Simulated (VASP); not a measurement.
# BiRu (CsCl type): single point with r2SCAN

Crystal: BiRu (CsCl type).

```
Ru Bi
1.0
     3.09943    0.00000    0.00000
     0.00000    3.09943    0.00000
     0.00000    0.00000    3.09943
Ru Bi
1 1
Direct
  0.00000 0.00000 0.00000
  0.50000 0.50000 0.50000
```

```
Program             : VASP 6.6.1
Task                : single point
Functional          : r2SCAN
Potentials or basis : VASP PAW PBE potentials, release 64 (Ru_pv, Bi_d)
Cutoff              : 550 eV
k mesh              : 12 × 12 × 12
Occupations         : fermi-dirac, width 0.08 eV
Spin                : no spin polarisation
```

```json
{"Pressure": "67.6 GPa", "Band gap on the k mesh": "zero (an odd number of electrons rules out a gap without spin polarisation)"}
```

Levels at points of the mesh, in eV from the Fermi level:
| k point | band 13 | band 14 | band 15 | band 16 | band 17 | band 18 |
| --- | --- | --- | --- | --- | --- | --- |
| (0.00, 0.00, 0.00) | -1.39 | -1.39 | 1.16 | 1.16 | 1.16 | 7.65 |
| (0.50, 0.00, 0.00) | -4.20 | -1.62 | 0.13 | 8.17 | 8.68 | 8.68 |
| (0.50, 0.50, 0.00) | -2.39 | -2.39 | -0.15 | 0.81 | 3.81 | 5.90 |
| (0.50, 0.50, 0.50) | -0.04 | -0.04 | 3.06 | 3.06 | 3.06 | 4.87 |

Wall time 91 s on 1 thread of Intel Xeon 8481C, on a shared host, peak memory 0.19 GiB.

Caveat: the cell stands under pressure; the PAW data sets were made with another functional, which shifts forces and pressure a little; spin-orbit coupling is left out, which moves the levels of the heavy elements.
